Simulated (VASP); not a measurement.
# ThH3 (I4/mmm) in VASP: notebook

Runs on ThH3. Level: LDA. Tasks: single point, relaxation of shape and atoms at fixed volume.

Everything below comes from runs of VASP 6.6.1. Logs are shortened: lines on timing, memory, paths and dates and some standing lists are left out, and cuts for length are marked.

## (1) The cell of the first run

Symmetry: I4/mmm, No. 139, tetragonal system. The conventional cell has a = 3.611 Å, b = 3.611 Å, c = 6.778 Å, α = 90.00°, β = 90.00°, γ = 90.00°. H (site symmetry -4m2) has 10 H at 2.48 to 3.39 Å and 4 Th at 2.48 Å within 3.4 Å. H (site symmetry 4/mmm) has 8 H at 2.48 Å and 6 Th at 2.55 to 3.39 Å within 3.4 Å. Within 3.4 Å of Th (site symmetry 4/mmm) lie 14 H at 2.48 to 3.39 Å.

## (2) Single point, LDA

File INCAR:

```
  PREC = Accurate
  ENCUT = 520
  EDIFF = 1E-7
  ISMEAR = 0
  SIGMA = 0.05
  LREAL = F
  LASPH = T
  NELM = 100
  ALGO = Normal
  ISIF = 2
  LWAVE = F
  LCHARG = F
  NBANDS = 16
```

File KPOINTS:

```
Automatic mesh
0
Gamma
  8 8 8
```

File POSCAR:

```
ThH3
1.0
   -1.8056696414      1.8056696414      3.3889423907
    1.8056696414     -1.8056696414      3.3889423907
    1.8056696414      1.8056696414     -3.3889423907
H Th
3 1
Direct
    0.7500000000      0.2500000000      0.5000000000
    0.2500000000      0.7500000000      0.5000000000
    0.5000000000      0.5000000000      0.0000000000
    0.0000000000      0.0000000000      0.0000000000
```

Potentials or basis: VASP PAW LDA potentials, release 64 (H, Th).

Command:

```bash
> cat potpaw_LDA.64/H/POTCAR potpaw_LDA.64/Th/POTCAR > POTCAR
> mpirun -np 1 vasp_std > vasp.out
```

OUTCAR:

```text
PREC = Accurate
   ENCUT = 520
   EDIFF = 1E-7
   ISMEAR = 0
   LREAL = F
   LASPH = T
   NELM = 100
   ISIF = 2

 ion  position               nearest neighbor table
   1  0.750  0.250  0.500-
   2  0.250  0.750  0.500-
   3  0.500  0.500  0.000-
   4  0.000  0.000  0.000-

  LATTYP: Found a body centered tetragonal cell.
 ALAT       =     3.6113392828
 C/A-ratio  =     1.8768341190

  Lattice vectors:

 A1 = (  -1.8056696414,   1.8056696414,   3.3889423907)
 A2 = (   1.8056696414,  -1.8056696414,   3.3889423907)
 A3 = (   1.8056696414,   1.8056696414,  -3.3889423907)

Analysis of symmetry for initial positions (statically):
=====================================================================
 Subroutine PRICEL returns:
 Original cell was already a primitive cell.

 Routine SETGRP: Setting up the symmetry group for a
 body centered tetragonal supercell.

 Subroutine GETGRP returns: Found 16 space group operations
 (whereof 16 operations were pure point group operations)
 out of a pool of 16 trial point group operations.

The static configuration has the point symmetry D_4h.

Analysis of symmetry for dynamics (positions and initial velocities):
=====================================================================
 Subroutine PRICEL returns:
 Original cell was already a primitive cell.

 Routine SETGRP: Setting up the symmetry group for a
 body centered tetragonal supercell.

 Subroutine GETGRP returns: Found 16 space group operations
 (whereof 16 operations were pure point group operations)
 out of a pool of 16 trial point group operations.

The dynamic configuration has the point symmetry D_4h.

 Subroutine INISYM returns: Found 16 space group operations
 (whereof 16 operations are pure point group operations),
 and found     1 'primitive' translations

----------------------------------------------------------------------------------------

                                     Primitive cell

  volume of cell :      44.1978

  direct lattice vectors                    reciprocal lattice vectors
    -1.805669641  1.805669641  3.388942391     0.000000000  0.276905580  0.147538654
     1.805669641 -1.805669641  3.388942391     0.276905580  0.000000000  0.147538654
     1.805669641  1.805669641 -3.388942391     0.276905580  0.276905580  0.000000000

  length of vectors
     4.243326082  4.243326082  4.243326082     0.313758434  0.313758434  0.391603627

  position of ions in fractional coordinates (direct lattice)
     0.750000000  0.250000000  0.500000000
     0.250000000  0.750000000  0.500000000
     0.500000000  0.500000000  0.000000000
     0.000000000  0.000000000  0.000000000

  ion indices of the primitive-cell ions
   primitive index   ion index
                 1           1
                 2           2
                 3           3
                 4           4

----------------------------------------------------------------------------------------

 KPOINTS: Automatic mesh

Automatic generation of k-mesh.
 Grid dimensions read from file:
 generate k-points for:    8    8    8

 Generating k-lattice:

  Cartesian coordinates                     Fractional coordinates (reciprocal lattice)
     0.000000000  0.034613198  0.018442332     0.125000000  0.000000000  0.000000000
     0.034613198  0.000000000  0.018442332     0.000000000  0.125000000  0.000000000
     0.034613198  0.034613198  0.000000000     0.000000000  0.000000000  0.125000000

  Length of vectors
     0.039219804  0.039219804  0.048950453

  Shift w.r.t. Gamma in fractional coordinates (k-lattice)
     0.000000000  0.000000000  0.000000000

 Subroutine IBZKPT returns following result:
 ===========================================

 Found     59 irreducible k-points:

 Following reciprocal coordinates:
            Coordinates               Weight
  0.000000  0.000000  0.000000      1.000000
  0.125000 -0.000000  0.000000      8.000000
  0.250000 -0.000000  0.000000      8.000000
  0.375000  0.000000  0.000000      8.000000
  0.500000 -0.000000  0.000000      4.000000
  0.125000  0.125000  0.000000      8.000000
[... 16 lines left out ...]
  0.250000  0.125000  0.125000     16.000000
  0.375000  0.125000  0.125000      8.000000
 [... further k-points ...]
   k-points           NKPTS =     59   k-points in BZ     NKDIM =     59   number of bands    NBANDS=     16
   number of dos      NEDOS =    301   number of ions     NIONS =      4
   total plane-waves  NPLWV =  32768
   dimension x,y,z NGX =    32 NGY =   32 NGZ =   32
   dimension x,y,z NGXF=    64 NGYF=   64 NGZF=   64
   ions per type =               3   1
   NGX,Y,Z   is equivalent  to a cutoff of  12.54, 12.54, 12.54 a.u.
   NGXF,Y,Z  is equivalent  to a cutoff of  25.07, 25.07, 25.07 a.u.
 SYSTEM =  unknown system
   PREC   = accura    normal or accurate (medium, high low for compatibility)
   ISTART =      0    job   : 0-new  1-cont  2-samecut
   ICHARG =      2    charge: 1-file 2-atom 10-const
   ISPIN  =      1    spin polarized calculation?
   LNONCOLLINEAR =      F non collinear calculations
   LSORBIT =      F    spin-orbit coupling
   LASPH  =      T    aspherical Exc in radial PAW
   ENCUT  =  520.0 eV  38.22 Ry    6.18 a.u.   7.89  7.89  7.89*2*pi/ulx,y,z
   NELM   =    100;   NELMIN=  2; NELMDL= -5     # of ELM steps
   EDIFF  = 0.1E-06   stopping-criterion for ELM
   LREAL  =      F    real-space projection
   EDIFFG = 0.1E-05   stopping-criterion for IOM
   NSW    =      0    number of steps for IOM
   IBRION =     -1    ionic relax: 0-MD 1-quasi-New 2-CG
   NFREE  =      0    steps in history (QN), initial steepest desc. (CG)
   ISIF   =      2    stress and relaxation
   ISYM   =      2    0-nonsym 1-usesym 2-fastsym
   POTIM  = 0.5000    time-step for ionic-motion
   TEBEG  =    0.0;   TEEND  =   0.0 temperature during run
   PSTRESS=    0.0 pullay stress
   NELECT =      15.0000    total number of electrons
   NUPDOWN=      -1.0000    fix difference up-down
   EMIN   =  10.00;   EMAX   =-10.00  energy-range for DOS
[... 5 lines left out ...]
     AMIX     =   0.40;   BMIX     =  1.00
     AMIX_MAG =   1.60;   BMIX_MAG =  1.00
  volume/ion in A,a.u.               =      11.05        74.57
  Fermi-wavevector in a.u.,A,eV,Ry     =   1.141927  2.157929 17.741959  1.303997
  Thomas-Fermi vector in A             =   2.278626
[... 41 lines left out ...]
     16       8.4828      0.00000

 k-point     2 :       0.1250   -0.0000    0.0000
  band No.  band energies     occupation
      1     -33.8768      2.00000
      2     -11.6735      2.00000
      3     -11.4569      2.00000
      4     -11.2166      2.00000
      5      -2.1706      2.00000
      6       2.6691      2.00000
[... 8 lines left out ...]
     15       8.5303      0.00000
     16       8.5378      0.00000

 k-point     3 :       0.2500   -0.0000    0.0000
  band No.  band energies     occupation
      1     -33.8450      2.00000
      2     -12.0754      2.00000
      3     -11.6775      2.00000
      4     -11.1956      2.00000
      5      -1.1528      2.00000
      6       2.0092      2.00000
[... 8 lines left out ...]
     15       8.7566      0.00000
     16       8.8098      0.00000

 k-point     4 :       0.3750    0.0000    0.0000
  band No.  band energies     occupation
      1     -33.8129      2.00000
      2     -12.5450      2.00000
      3     -11.7571      2.00000
      4     -11.1744      2.00000
      5      -0.3800      2.00000
      6       1.9443      2.00000
[... 8 lines left out ...]
     15       8.6889      0.00000
     16       9.3057      0.00000

 k-point     5 :       0.5000   -0.0000    0.0000
  band No.  band energies     occupation
      1     -33.7995      2.00000
      2     -12.7268      2.00000
      3     -11.7866      2.00000
      4     -11.1655      2.00000
      5      -0.2354      2.00000
      6       2.2306      2.00000
[... 8 lines left out ...]
     15       8.5984      0.00000
     16       9.8256      0.00000

 k-point     6 :       0.1250    0.1250    0.0000
  band No.  band energies     occupation
      1     -33.8617      2.00000
      2     -11.8057      2.00000
      3     -11.4611      2.00000
      4     -11.4125      2.00000
      5      -1.5881      2.00000
      6       2.3445      2.00000
[... 8 lines left out ...]
     15       8.7284      0.00000
     16       8.7409      0.00000

 k-point     7 :       0.2500    0.1250    0.0000
  band No.  band energies     occupation
      1     -33.8300      2.00000
      2     -12.1241      2.00000
      3     -11.7188      2.00000
      4     -11.4130      2.00000
      5      -0.5917      2.00000
      6       1.9599      2.00000
[... 8 lines left out ...]
     15       8.9081      0.00000
     16       9.1471      0.00000

 k-point     8 :       0.3750    0.1250    0.0000
  band No.  band energies     occupation
      1     -33.8001      2.00000
      2     -12.5265      2.00000
      3     -11.7950      2.00000
      4     -11.3870      2.00000
      5      -0.0018      2.00000
      6       1.9108      2.00000
[... 8 lines left out ...]
     15       8.7474      0.00000
     16       9.7004      0.00000

 k-point     9 :       0.5000    0.1250    0.0000
  band No.  band energies     occupation
      1     -33.7896      2.00000
      2     -12.6732      2.00000
      3     -11.7819      2.00000
      4     -11.3683      2.00000
      5       0.0777      2.00000
      6       1.8716      2.00000
[... 8 lines left out ...]
     15       8.6322      0.00000
     16       9.7755      0.00000
[... 172 lines left out ...]
 k-point    19 :       0.5000    0.3750    0.0000
  band No.  band energies     occupation
      1     -33.7413      2.00000
      2     -12.5070      2.00000
      3     -12.1534      2.00000
      4     -11.7083      2.00000
      5       0.3158      2.00000
      6       0.4492      2.00000
[... 8 lines left out ...]
     15       8.7440      0.00000
     16       9.1751      0.00000

 k-point    20 :      -0.3750    0.3750    0.0000
  band No.  band energies     occupation
      1     -33.7544      2.00000
      2     -12.4275      2.00000
      3     -12.0882      2.00000
      4     -11.6677      2.00000
      5       0.3387      2.00000
      6       0.5286      2.00000
[... 8 lines left out ...]
     15       8.9225      0.00000
     16       8.9653      0.00000

 k-point    21 :       0.5000    0.5000    0.0000
  band No.  band energies     occupation
      1     -33.7312      2.00000
      2     -12.5562      2.00000
      3     -12.2203      2.00000
      4     -11.6786      2.00000
      5       0.0594      2.00000
      6       0.2507      2.00000
[... 8 lines left out ...]
     15       8.6078      0.00000
     16       8.8148      0.00000

 k-point    22 :       0.1250    0.1250    0.1250
  band No.  band energies     occupation
      1     -33.8076      2.00000
      2     -12.0841      2.00000
      3     -11.7901      2.00000
      4     -11.6501      2.00000
      5      -0.2317      2.00000
      6       1.5092      2.00000
[... 8 lines left out ...]
     15       8.8941      0.00000
     16       9.1612      0.00000

 k-point    23 :       0.2500    0.1250    0.1250
  band No.  band energies     occupation
      1     -33.7779      2.00000
      2     -12.4114      2.00000
      3     -11.8517      2.00000
      4     -11.6921      2.00000
      5       0.4196      2.00000
      6       1.3504      2.00000
[... 8 lines left out ...]
     15       8.8622      0.00000
     16       9.6509      0.00000

 k-point    24 :       0.3750    0.1250    0.1250
  band No.  band energies     occupation
      1     -33.7656      2.00000
      2     -12.5697      2.00000
      3     -11.8230      2.00000
      4     -11.7291      2.00000
      5       0.5695      2.00000
      6       1.1791      2.00000
[... 8 lines left out ...]
     15       8.8393      0.00000
     16       9.6453      0.00000

 [... further k-points ...]

------------------------ aborting loop because EDIFF is reached ----------------------------------------

  FORCE on cell =-STRESS in cart. coord.  units (eV):
  Direction    XX          YY          ZZ          XY          YZ          ZX
  --------------------------------------------------------------------------------------
  -------------------------------------------------------------------------------------
  Total       -3.2825684     -3.2825684     -3.0528285      0.0000000      0.0000000      0.0000000
  in kB     -118.9935996   -118.9935996   -110.6654923      0.0000000      0.0000000      0.0000000
  external PRESSURE =    -116.2175639 kB  Pullay stress =       0.0000000 kB

 VOLUME and BASIS-vectors are now :
 -----------------------------------------------------------------------------
  energy-cutoff  :      520.00
  volume of cell :       44.20
      direct lattice vectors                 reciprocal lattice vectors
    -1.805669641  1.805669641  3.388942391     0.000000000  0.276905580  0.147538654
     1.805669641 -1.805669641  3.388942391     0.276905580  0.000000000  0.147538654
     1.805669641  1.805669641 -3.388942391     0.276905580  0.276905580  0.000000000

 POSITION                                       TOTAL-FORCE (eV/Angst)
 -----------------------------------------------------------------------------------
     -0.00000      1.80567      1.69447         0.000000     -0.000000      0.000000
      1.80567     -0.00000      1.69447        -0.000000      0.000000     -0.000000
      0.00000      0.00000      3.38894        -0.000000     -0.000000     -0.000000
      0.00000      0.00000      0.00000        -0.000000     -0.000000     -0.000000
 -----------------------------------------------------------------------------------
    total drift:                                0.000000     -0.000000     -0.000000

  FREE ENERGIE OF THE ION-ELECTRON SYSTEM (eV)
  ---------------------------------------------------
  free  energy   TOTEN  =       -20.5021048343 eV

  energy  without entropy=      -20.5004495305  energy(sigma->0) =      -20.50127718
```

It took 18 s on 1 thread of Intel Xeon 6975P-C (Granite Rapids), shared host; peak memory 0.19 GiB.

What came out:

- Free energy: -20.5021 eV
- Pressure: -11.6 GPa
- Band gap on the k mesh: zero (an odd number of electrons rules out a gap without spin polarisation)

Stress tensor (GPa, compression positive):
```
-11.90   0.00   0.00
  0.00 -11.90   0.00
  0.00   0.00 -11.07
```

Levels at points of the mesh, in eV from the Fermi level:
```csv
k point,band 3,band 4,band 5,band 6,band 7,band 8,band 9,band 10,band 11,band 12
"(0.00, 0.00, 0.00)",-17.44,-17.44,-8.84,-3.10,-2.80,-1.21,0.49,1.08,1.08,1.23
"(0.50, 0.00, 0.00)",-18.01,-17.38,-6.45,-3.99,-2.85,-1.24,1.05,1.10,1.36,1.40
"(0.50, 0.50, 0.00)",-18.44,-17.90,-6.16,-5.97,-3.19,0.47,1.27,1.33,1.97,2.06
"(0.50, 0.50, 0.50)",-17.58,-17.58,-6.25,-4.73,-4.11,1.27,1.39,1.39,1.51,1.51
```

Caveat: the cell stands under tension; spin-orbit coupling is left out, which moves the levels of the heavy elements; an odd number of electrons without spin polarisation forces a metal; a magnetic or distorted state may lie lower.

## (3) Single point, LDA

This run uses another cell than the first one, of 9.70 Å³/atom.

File INCAR:

```
PREC = Accurate
ENCUT = 520
EDIFF = 1E-7
ISMEAR = 0
SIGMA = 0.05
LREAL = F
LASPH = T
NELM = 80
ALGO = Fast
ISIF = 2
LWAVE = F
LCHARG = T
LELF = T
LVHAR = T
NBANDS = 16
```

File KPOINTS:

```
Automatic mesh
0
Gamma
  12 12 12
```

File POSCAR:

```
ThH3
1.0
   -1.7306220200      1.7306220200      3.2381815978
    1.7306220200     -1.7306220200      3.2381815978
    1.7306220200      1.7306220200     -3.2381815978
H Th
3 1
Direct
    0.7500000000      0.2500000000      0.5000000000
    0.2500000000      0.7500000000      0.5000000000
    0.5000000000      0.5000000000      0.0000000000
    0.0000000000      0.0000000000      0.0000000000
```

Potentials or basis: VASP PAW LDA potentials, release 64 (H, Th).

Command:

```bash
> cat potpaw_LDA.64/H/POTCAR potpaw_LDA.64/Th/POTCAR > POTCAR
> mpirun -np 1 vasp_std > vasp.out
```

It took 2.4 min on 1 thread of Intel Xeon 6975P-C (Granite Rapids), shared host; peak memory 0.25 GiB.

The run converged. Its results:

- Free energy: -20.7069 eV
- Pressure: 0.2 GPa
- Band gap on the k mesh: zero (an odd number of electrons rules out a gap without spin polarisation)

Levels at points of the mesh, in eV from the Fermi level:
```tsv
k point	band 4	band 5	band 6	band 7	band 8	band 9	band 10	band 11
(0.00, 0.00, 0.00)	-16.94	-9.37	-3.46	-3.00	-1.33	0.51	1.19	1.19
(0.50, 0.00, 0.00)	-16.85	-7.00	-3.75	-3.08	-1.34	1.16	1.39	1.65
(0.50, 0.50, 0.00)	-17.55	-6.85	-6.58	-3.07	0.52	1.62	1.71	2.45
(0.50, 0.50, 0.50)	-17.15	-6.74	-5.22	-3.66	1.56	1.72	1.72	1.86
```

Caveat: spin-orbit coupling is left out, which moves the levels of the heavy elements; an odd number of electrons without spin polarisation forces a metal; a magnetic or distorted state may lie lower.

## (4) Relaxation of shape and atoms at fixed volume, LDA

This run uses another cell than the first one, of 9.70 Å³/atom.

File INCAR:

```
PREC = Accurate
ENCUT = 600
EDIFF = 1E-6
ISMEAR = 0
SIGMA = 0.05
LREAL = F
LASPH = T
NELM = 80
ALGO = Fast
ISIF = 4
LWAVE = F
LCHARG = F
IBRION = 2
NSW = 60
EDIFFG = -0.01
```

File KPOINTS:

```
regular mesh
0
Gamma
  12 12 12
```

File POSCAR:

```
ThH3
1.0
   -1.7285215648      1.7285215648      3.2460562902
    1.7285215648     -1.7285215648      3.2460562902
    1.7285215648      1.7285215648     -3.2460562902
H Th
3 1
Direct
    0.7500000000      0.2500000000      0.5000000000
    0.2500000000      0.7500000000      0.5000000000
    0.5000000000      0.5000000000      0.0000000000
    0.0000000000      0.0000000000      0.0000000000
```

Command:

```bash
> cat potpaw_LDA.64/H/POTCAR potpaw_LDA.64/Th/POTCAR > POTCAR
> mpirun -np 1 vasp_std > vasp.out
```

Wall time 93 s (1 thread of Intel Xeon 6975P-C (Granite Rapids), shared host); peak memory 0.27 GiB.

It converged, with:

```
Free energy               : -20.7083 eV
Energy gained by relaxing : 0.0 meV/atom
Ionic steps               : 3
Pressure after relaxing   : 0.3 GPa
Band gap on the k mesh    : zero (an odd number of electrons rules out a gap without spin polarisation)
```

The path:
```
step  energy change (eV)  largest force (eV/Å)  pressure (GPa)  volume (Å³)
   1              0.0000                0.0000            0.33        38.79
   2             -0.0001                0.0000            0.29        38.79
   3             -0.0001                0.0000            0.27        38.79
```

Final structure:
```
CELL_PARAMETERS angstrom
-1.73076 1.73076 3.23767
1.73076 -1.73076 3.23767
1.73076 1.73076 -3.23767
ATOMIC_POSITIONS crystal
H 0.75000 0.25000 0.50000
H 0.25000 0.75000 0.50000
H 0.50000 0.50000 0.00000
Th 0.00000 0.00000 0.00000
```

Levels at points of the mesh, in eV from the Fermi level:
```
           k point  band 5  band 6  band 7  band 8  band 9  band 10
(0.00, 0.00, 0.00)   -9.37   -3.46   -3.00   -1.33    0.51     1.19
(0.50, 0.00, 0.00)   -7.00   -3.75   -3.08   -1.34    1.15     1.39
(0.50, 0.50, 0.00)   -6.85   -6.58   -3.07    0.52    1.62     1.71
(0.50, 0.50, 0.50)   -6.74   -5.22   -3.66    1.56    1.72     1.72
```

Caveat: spin-orbit coupling is left out, which moves the levels of the heavy elements; an odd number of electrons without spin polarisation forces a metal; a magnetic or distorted state may lie lower.

## (5) The runs side by side

```tsv
task	cell	k mesh	cutoff (eV)	gap on the mesh (eV)	pressure (GPa)
single point	a = 4.243 Å, angles 129.6, 129.6, 74.0°, 4 atoms	8 × 8 × 8	520	none	-11.6
single point	a = 4.059 Å, angles 129.5, 129.5, 74.2°, 4 atoms	12 × 12 × 12	520	none	0.2
relaxation of shape and atoms at fixed volume	relaxed from a = 4.064 Å, angles 129.7, 129.7, 74.0°, 4 atoms	12 × 12 × 12	600	none	0.3
```

Alike in all rows: level LDA; potentials or basis VASP PAW LDA potentials, release 64 (H, Th); no spin polarisation; smearing gaussian 0.05 eV.

Caveats: spin-orbit coupling is left out, which moves the levels of the heavy elements; an odd number of electrons without spin polarisation forces a metal; a magnetic or distorted state may lie lower; the cell stands under tension (at least some runs).

Absolute energies hang on the potentials; compare differences alone.
